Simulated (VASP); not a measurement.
# Si7N in VASP: further runs, part 2 of 2

VASP 6.6.1. Earlier steps stand in the parts before.

### Step 3. Single point, PBE

Input file INCAR:

```
PREC     = Accurate       # precision mode
ENCUT    = 600            # plane-wave cutoff, eV
EDIFF    = 1E-6           # SCF threshold, eV
ISMEAR   = 0              # smearing method
SIGMA    = 0.2            # smearing width, eV
LREAL    = F              # projectors in reciprocal space
LASPH    = T              # aspherical terms in the spheres
NELM     = 120            # most SCF steps
ALGO     = Normal         # electronic algorithm
ISIF     = 2              # what is computed and relaxed
LWAVE    = F              # write WAVECAR
LCHARG   = F              # write CHGCAR
GGA      = PE             # functional
NBANDS   = 26             # bands
GGA_COMPAT= F
```

Input file KPOINTS:

```
regular mesh
0
Gamma
  3 3 3
```

Input file POSCAR:

```
Si7N
1.0
    3.6693244741      2.1184854729      3.0044982439
   -3.6693244741      2.1184854729      3.0044982439
    0.0000000000     -4.2369709457      3.0044982439
Si N
7 1
Direct
    0.2313959350      0.2313959350      0.7822941856
    0.2313959350      0.7822941856      0.2313959350
    0.7822941856      0.2313959350      0.2313959350
    0.5060777742      0.0064576365      0.5060777742
    0.0064576365      0.5060777742      0.5060777742
    0.5060777742      0.5060777742      0.0064576365
    0.7794827882      0.7794827882      0.7794827882
    0.0068199714      0.0068199714      0.0068199714
```

Potentials or basis: VASP PAW PBE potentials, release 64 (Si, N).

Command:

```sh
> cat potpaw_PBE.64/Si/POTCAR potpaw_PBE.64/N/POTCAR > POTCAR
> mpirun -np 1 vasp_std > vasp.out
```

OUTCAR:

```text
PREC = Accurate
   ENCUT = 600
   EDIFF = 1E-6
   ISMEAR = 0
   LREAL = F
   LASPH = T
   NELM = 120
   ISIF = 2
   GGA = PE

 ion  position               nearest neighbor table
   1  0.231  0.231  0.782-   8 2.02   6 2.33   4 2.33   5 2.33
   2  0.231  0.782  0.231-   8 2.02   4 2.33   6 2.33   5 2.33
   3  0.782  0.231  0.231-   8 2.02   5 2.33   6 2.33   4 2.33
   4  0.506  0.006  0.506-   7 2.33   2 2.33   1 2.33   3 2.33
   5  0.006  0.506  0.506-   7 2.33   3 2.33   1 2.33   2 2.33
   6  0.506  0.506  0.006-   7 2.33   1 2.33   3 2.33   2 2.33
   7  0.779  0.779  0.779-   8 2.05   5 2.33   4 2.33   6 2.33
   8  0.007  0.007  0.007-   2 2.02   3 2.02   1 2.02   7 2.05

  LATTYP: Found a trigonal (rhomboedric) cell.
 ALAT       =     5.1941248053
 COS(alpha) =     0.0018921542

  Lattice vectors:

 A1 = (   3.6693244741,   2.1184854729,   3.0044982439)
 A2 = (  -3.6693244741,   2.1184854729,   3.0044982439)
 A3 = (   0.0000000000,  -4.2369709457,   3.0044982439)

Analysis of symmetry for initial positions (statically):
=====================================================================
 Subroutine PRICEL returns:
 Original cell was already a primitive cell.

 Routine SETGRP: Setting up the symmetry group for a
 trigonal (rhombohedral) supercell.

 Subroutine GETGRP returns: Found  6 space group operations
 (whereof  6 operations were pure point group operations)
 out of a pool of 12 trial point group operations.

The static configuration has the point symmetry C_3v.

Analysis of symmetry for dynamics (positions and initial velocities):
=====================================================================
 Subroutine PRICEL returns:
 Original cell was already a primitive cell.

 Routine SETGRP: Setting up the symmetry group for a
 trigonal (rhombohedral) supercell.

 Subroutine GETGRP returns: Found  6 space group operations
 (whereof  6 operations were pure point group operations)
 out of a pool of 12 trial point group operations.

The dynamic configuration has the point symmetry C_3v.

 Subroutine INISYM returns: Found  6 space group operations
 (whereof  6 operations are pure point group operations),
 and found     1 'primitive' translations

----------------------------------------------------------------------------------------

                                     Primitive cell

  volume of cell :     140.1312

  direct lattice vectors                    reciprocal lattice vectors
     3.669324474  2.118485473  3.004498244     0.136264864  0.078672556  0.110944759
    -3.669324474  2.118485473  3.004498244    -0.136264864  0.078672556  0.110944759
     0.000000000 -4.236970946  3.004498244     0.000000000 -0.157345112  0.110944759

  length of vectors
     5.194124805  5.194124805  5.194124805     0.192525904  0.192525904  0.192525904

  position of ions in fractional coordinates (direct lattice)
     0.231395935  0.231395935  0.782294186
     0.231395935  0.782294186  0.231395935
     0.782294186  0.231395935  0.231395935
     0.506077774  0.006457637  0.506077774
     0.006457637  0.506077774  0.506077774
     0.506077774  0.506077774  0.006457637
     0.779482788  0.779482788  0.779482788
     0.006819971  0.006819971  0.006819971

[... 29 lines left out ...]
  Shift w.r.t. Gamma in fractional coordinates (k-lattice)
     0.000000000  0.000000000  0.000000000

 Subroutine IBZKPT returns following result:
 ===========================================

 Found      6 irreducible k-points:

 Following reciprocal coordinates:
            Coordinates               Weight
  0.000000  0.000000  0.000000      1.000000
  0.333333  0.000000  0.000000      6.000000
  0.333333  0.333333  0.000000      6.000000
 -0.333333  0.333333  0.000000      6.000000
  0.333333  0.333333  0.333333      2.000000
 -0.333333  0.333333  0.333333      6.000000
   k-points           NKPTS =      6   k-points in BZ     NKDIM =      6   number of bands    NBANDS=     26
   number of dos      NEDOS =    301   number of ions     NIONS =      8
   total plane-waves  NPLWV =  74088
   dimension x,y,z NGX =    42 NGY =   42 NGZ =   42
   dimension x,y,z NGXF=    84 NGYF=   84 NGZF=   84
   ions per type =               7   1
   NGX,Y,Z   is equivalent  to a cutoff of  13.44, 13.44, 13.44 a.u.
   NGXF,Y,Z  is equivalent  to a cutoff of  26.89, 26.89, 26.89 a.u.
 SYSTEM =  unknown system
   PREC   = accura    normal or accurate (medium, high low for compatibility)
   ISTART =      0    job   : 0-new  1-cont  2-samecut
   ICHARG =      2    charge: 1-file 2-atom 10-const
   ISPIN  =      1    spin polarized calculation?
   LNONCOLLINEAR =      F non collinear calculations
   LSORBIT =      F    spin-orbit coupling
   LASPH  =      T    aspherical Exc in radial PAW
   ENCUT  =  600.0 eV  44.10 Ry    6.64 a.u.  10.37 10.37 10.37*2*pi/ulx,y,z
   NELM   =    120;   NELMIN=  2; NELMDL= -5     # of ELM steps
   EDIFF  = 0.1E-05   stopping-criterion for ELM
   LREAL  =      F    real-space projection
[... 7 lines left out ...]
   TEBEG  =    0.0;   TEEND  =   0.0 temperature during run
   PSTRESS=    0.0 pullay stress
   NELECT =      33.0000    total number of electrons
   NUPDOWN=      -1.0000    fix difference up-down
   EMIN   =  10.00;   EMAX   =-10.00  energy-range for DOS
   EFERMI =   0.00;   METHOD = LEGACY
   ISMEAR =     0;   SIGMA  =   0.20  broadening in eV -4-tet -1-fermi 0-gaus
   EFERMI_NEDOS =   21; number of points for ismear=-14 and -15
   IALGO  =     38    algorithm
   IMIX   =      4    mixing-type and parameters
     AMIX     =   0.40;   BMIX     =  1.00
     AMIX_MAG =   1.60;   BMIX_MAG =  1.00
  volume/ion in A,a.u.               =      17.52       118.21
  Fermi-wavevector in a.u.,A,eV,Ry     =   1.010961  1.910440 13.905736  1.022043
  Thomas-Fermi vector in A             =   2.143982
   LORBIT       =      0    0 simple, 1 ext, 2 COOP (PROOUT), +10 PAW based schemes
   GGA     = PE    functional components
   LHFCALC =     F    Hartree Fock is set to
   AEXX    =    0.0000 exact exchange contribution
   IVDW    =     0    specifies the selected vdW correction
   LEPSILON=     F    determine dielectric tensor
   LRPA    =     F    only Hartree local field effects (RPA)
 non-spin polarized calculation
 Gauss-broadening in eV      SIGMA  =   0.20
  energy-cutoff  :      600.00
  volume of cell :      140.13
 maximum number of plane-waves:      4699
 NGX is ok and might be reduce to    42

 number of electron      33.0000000 magnetization

 Free energy of the ion-electron system (eV)
  ---------------------------------------------------
  ext. energy  EPLUGINS =         0.00000000
  ---------------------------------------------------
  free energy    TOTEN  =       -45.13282597 eV

  energy without entropy =      -45.10741452  energy(sigma->0) =      -45.12012025

 E-fermi :   6.6468     XC(G=0):  -9.8064

 val. band max:        6.5590922878   @ k =   0.3333   0.0000   0.0000
 cond. band min:       6.8530585452   @ k =   0.0000   0.0000   0.0000
 fundamental gap:      0.2939662574
 Fermi energy:         6.6468256374

 k-point     1 :       0.0000    0.0000    0.0000
  band No.  band energies     occupation
      1      -9.7644      2.00000
      2      -4.8011      2.00000
      3      -1.8696      2.00000
      4      -1.8696      2.00000
      5      -1.8448      2.00000
      6      -1.2815      2.00000
[... 163 lines left out ...]
     25      11.0477      0.00000
     26      11.6194      0.00000

------------------------ aborting loop because EDIFF is reached ----------------------------------------

  FORCE on cell =-STRESS in cart. coord.  units (eV):
  Direction    XX          YY          ZZ          XY          YZ          ZX
  --------------------------------------------------------------------------------------
  -------------------------------------------------------------------------------------
  Total       -0.1822299     -0.1822299     -0.4409756      0.0000000     -0.0000000      0.0000000
  in kB       -2.0835089     -2.0835089     -5.0418545      0.0000000     -0.0000000      0.0000000
  external PRESSURE =      -3.0696241 kB  Pullay stress =       0.0000000 kB

 VOLUME and BASIS-vectors are now :
 -----------------------------------------------------------------------------
  energy-cutoff  :      600.00
  volume of cell :      140.13
      direct lattice vectors                 reciprocal lattice vectors
     3.669324474  2.118485473  3.004498244     0.136264864  0.078672556  0.110944759
    -3.669324474  2.118485473  3.004498244    -0.136264864  0.078672556  0.110944759
     0.000000000 -4.236970946  3.004498244     0.000000000 -0.157345112  0.110944759

 POSITION                                       TOTAL-FORCE (eV/Angst)
 -----------------------------------------------------------------------------------
      0.00000     -2.33414      3.74086         0.000000      0.062591      0.005761
     -2.02142      1.16707      3.74086         0.054205     -0.031295      0.005761
      2.02142      1.16707      3.74086        -0.054205     -0.031295      0.005761
      1.83327     -1.05844      3.06042        -0.027991      0.016161     -0.002975
     -1.83327     -1.05844      3.06042         0.027991      0.016161     -0.002975
      0.00000      2.11688      3.06042         0.000000     -0.032321     -0.002975
      0.00000      0.00000      7.02586         0.000000      0.000000      0.039210
      0.00000      0.00000      0.06147         0.000000     -0.000000     -0.047569
 -----------------------------------------------------------------------------------
    total drift:                               -0.000000     -0.000000      0.000001

  FREE ENERGIE OF THE ION-ELECTRON SYSTEM (eV)
  ---------------------------------------------------
  free  energy   TOTEN  =       -45.1328259716 eV

  energy  without entropy=      -45.1074145214  energy(sigma->0) =      -45.12012025
```

Wall time 42 s (1 thread of Intel Xeon 8481C, shared host); peak memory 0.26 GiB.

Results:

```yaml
Free_energy: -45.1328 eV
Pressure: -0.3 GPa
Largest_force: 0.063 eV/Å
Band_gap_on_the_k_mesh: zero (an odd number of electrons rules out a gap without spin polarisation)
```

Forces in eV/Å, atoms in the order of the input:
```
Si   0.000  0.063  0.006
Si   0.054 -0.031  0.006
Si  -0.054 -0.031  0.006
Si  -0.028  0.016 -0.003
Si   0.028  0.016 -0.003
Si   0.000 -0.032 -0.003
Si   0.000  0.000  0.039
N    0.000  0.000 -0.048
```

Caveat: the k points lie up to 0.40 Å⁻¹ apart, too coarse for converged energies and pressures of a metal; an odd number of electrons without spin polarisation forces a metal; a magnetic or distorted state may lie lower.

### Step 4. Single point, PBE

Input file INCAR:

```
PREC     = Accurate       # precision mode
ENCUT    = 600            # plane-wave cutoff, eV
EDIFF    = 1E-6           # SCF threshold, eV
ISMEAR   = 0              # smearing method
SIGMA    = 0.1            # smearing width, eV
LREAL    = False          # projectors in reciprocal space
LASPH    = True           # aspherical terms in the spheres
NELM     = 120            # most SCF steps
ALGO     = Normal         # electronic algorithm
ISIF     = 2              # what is computed and relaxed
LWAVE    = False          # write WAVECAR
LCHARG   = False          # write CHGCAR
GGA      = PE             # functional
NBANDS   = 26             # bands
GGA_COMPAT= False
```

Input file KPOINTS:

```
regular mesh
0
Gamma
  4 4 4
```

Input file POSCAR:

```
Si7N
1.0
    5.1938963767      0.0000000000      0.0000000000
    0.0000000000      5.1938963767      0.0000000000
    0.0000000000      0.0000000000      5.1938963767
Si N
7 1
Direct
    0.2256516373      0.2256516373      0.2256516373
    0.0000000000      0.5000000000      0.5000000000
    0.5000000000      0.5000000000      0.0000000000
    0.5000000000      0.0000000000      0.5000000000
    0.7743483627      0.2256516373      0.7743483627
    0.7743483627      0.7743483627      0.2256516373
    0.2256516373      0.7743483627      0.7743483627
    0.0000000000      0.0000000000      0.0000000000
```

Command:

```sh
> cat potpaw_PBE.64/Si/POTCAR potpaw_PBE.64/N/POTCAR > POTCAR
> mpirun -np 1 vasp_std > vasp.out
```

Run time: 54 s. Hardware: 1 thread of Intel Xeon 8481C, shared host; peak memory 0.26 GiB.

The run converged. Its results:

```yaml
Free_energy: -45.1270 eV
Pressure: -0.2 GPa
Largest_force: 0.081 eV/Å
Band_gap_on_the_k_mesh: zero (an odd number of electrons rules out a gap without spin polarisation)
```

Forces on the atoms (eV/Å):
```
Si  -0.047 -0.047 -0.047
Si   0.000  0.000  0.000
Si   0.000  0.000  0.000
Si   0.000  0.000  0.000
Si   0.047 -0.047  0.047
Si   0.047  0.047 -0.047
Si  -0.047  0.047  0.047
N    0.000  0.000  0.000
```

Levels at points of the mesh, in eV from the Fermi level:
```tsv
k point	band 15	band 16	band 17	band 18	band 19	band 20
(0.00, 0.00, 0.00)	-0.24	-0.24	-0.24	0.29	0.29	0.73
(0.50, 0.00, 0.00)	-1.47	-1.47	0.59	0.60	2.20	2.95
(0.50, 0.50, 0.00)	-1.31	-0.61	0.57	1.16	2.69	2.69
(0.50, 0.50, 0.50)	-1.08	-0.47	-0.47	2.30	2.30	2.30
```

Caveat: an odd number of electrons without spin polarisation forces a metal; a magnetic or distorted state may lie lower.

### Step 5. Summary

```csv
task,cell,k mesh,smearing,gap on the mesh (eV),pressure (GPa),largest force (eV/Å)
relaxation of cell and atoms,"relaxed from a = 5.194 Å, 8 atoms, atomic positions A",6 × 6 × 6,gaussian 0.1 eV,none,0.0,0.01
single point,"a = 5.194 Å, angles 89.9°, 8 atoms, atomic positions B",3 × 3 × 3,gaussian 0.2 eV,none,-0.3,0.06
single point,"a = 5.194 Å, 8 atoms, atomic positions A",4 × 4 × 4,gaussian 0.1 eV,none,-0.2,0.08
```

Alike in all rows: level PBE; potentials or basis VASP PAW PBE potentials, release 64 (Si, N); no spin polarisation; cutoff (eV) 600.

Caveats: some runs use coarse meshes; an odd number of electrons without spin polarisation forces a metal; a magnetic or distorted state may lie lower.

Absolute energies hang on the potentials; compare differences alone.

The gap in the log of VASP goes by the Fermi energy; the results here count the filled bands.